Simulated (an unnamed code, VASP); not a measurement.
## CdI2: VASP beside the unnamed code

The input INCAR:

```
SYSTEM = CdI2
PREC = Accurate
ENCUT = 500
EDIFF = 1E-6
ISMEAR = -5
SIGMA = 0.1
LREAL = .FALSE.
LASPH = .TRUE.
NELM = 120
ALGO = Normal
ISIF = 2
LWAVE = .FALSE.
LCHARG = .FALSE.
GGA = PE
NBANDS = 20
ISYM = 0
GGA_COMPAT = .FALSE.
```

Contents of KPOINTS:

```
Automatic mesh
0
G
  10 10 6
  0 0 0
```

The input POSCAR:

```
CdI2
1.0
    4.3297118284      0.0000000000      0.0000000000
   -2.1648559142      3.7496404344      0.0000000000
    0.0000000000      0.0000000000      7.8151329916
Cd I
1 2
Direct
    0.0000000000      0.0000000000      0.0000000000
    0.3333333333      0.6666666667      0.2199462841
    0.6666666667      0.3333333333      0.7800537159
```

Input for the unnamed code:

```yaml
crystal:
  lattice:
    - [4.329711828365, 0.0, 0.0]
    - [-2.164855914183, 3.74964043443, 0.0]
    - [0.0, 0.0, 7.8151329916]
  atoms:
    - { symbol: Cd, position: [0.0, 0.0, 0.0] }
    - { symbol: I, position: [0.3333333333333, 0.6666666666667, 0.2199462841] }
    - { symbol: I, position: [0.6666666666667, 0.3333333333333, 0.7800537159] }
  symmetry: { detect: false }
basis:
  ecutwfc: 420
  ecutrho_ratio: 4
kpoints:
  mp_grid: { grid: [10, 10, 6] }
hamiltonian:
  xc: pbe
scf:
  occupations: { method: tetrahedron }
output:
  forces: true
  stress: true
```

Alike in both runs: task single point; functional PBE; k mesh 10 × 10 × 6; occupations tetrahedron; no spin polarisation.

|  | VASP | unnamed code |
| --- | --- | --- |
| version | VASP 6.6.1 | unnamed code |
| potentials or method | VASP PAW PBE potentials, release 64 (Cd, I) | scalar-relativistic, plane waves, PAW |
| plane-wave cutoff (eV) | 500 | 420 |
| valence electrons in the cell | 26 | 54 |

The unnamed code gave:

| Item | Value |
| --- | --- |
| gap on the k mesh at the Fermi level (eV) | 2.43 |
| pressure (GPa) | 0.0 |
| rms of the force components (eV/Å) | 0.000 |

Question: What did VASP give for the same quantities?

Answer: gap on the k mesh at the Fermi level (eV): 2.42; pressure (GPa): 0.1; rms of the force components (eV/Å): 0.008.

Atom by atom the forces differ by 0.008 eV/Å (rms over components). VASP's potentials hold 26 valence electrons a cell and the unnamed code's 54, so a difference there can come from the potentials and not from the codes. The unnamed code's warnings: band table not solved further, tetrahedron derivatives may miss energy slope.

Spin-orbit coupling is off throughout.

How long it took:

- unnamed code: 23 s of wall time on 4 threads of an Arm Neoverse V2, started by `dft run input.yaml --threads 4 --pin off --max-ram 7168MiB --backend cpu --events-out ev --progress --plain --runs-dir out`.

Each run was timed once on a shared host, so it is rough. A run may also have computed things that aren't shown. The unnamed code was a development build. These times show the scale of the cost.
